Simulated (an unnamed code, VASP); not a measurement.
Two plane-wave programs on La5Mg

```
La Mg
1.0
     6.25465    0.00000    0.00000
    -3.12732    5.41668    0.00000
     0.00000    0.00000    5.66613
La Mg
5 1
Direct
  0.33333 0.66667 0.50000
  0.00000 0.68848 0.00000
  0.68848 0.00000 0.00000
  0.31152 0.31152 0.00000
  0.66667 0.33333 0.50000
  0.00000 0.00000 0.50000
```

Alike in both runs: task single point; functional LDA; k mesh 4 × 4 × 4; occupations methfessel-paxton of order 1, width 0.05 eV; no spin polarisation.

|  | VASP | unnamed code |
| --- | --- | --- |
| version | VASP 6.6.1 | unnamed code |
| potentials or method | VASP PAW LDA potentials, release 64 (La, Mg), cutoff 520 eV | plane waves, PAW |
| valence electrons in the cell | 57 | 65 |

```tsv
	VASP	unnamed code	unnamed code less VASP
pressure (GPa)	-1.4	-1.2	+0.17
traceless stress, the component that is largest in VASP (GPa)	0.84	0.84	-0.001
```

LDA's correlation is that of Perdew and Zunger in VASP and of Perdew and Wang (1992) in the unnamed code. VASP's potentials hold 57 valence electrons a cell and the unnamed code's 65, so a difference there can come from the potentials and not from the codes.

Spin-orbit coupling is off throughout.
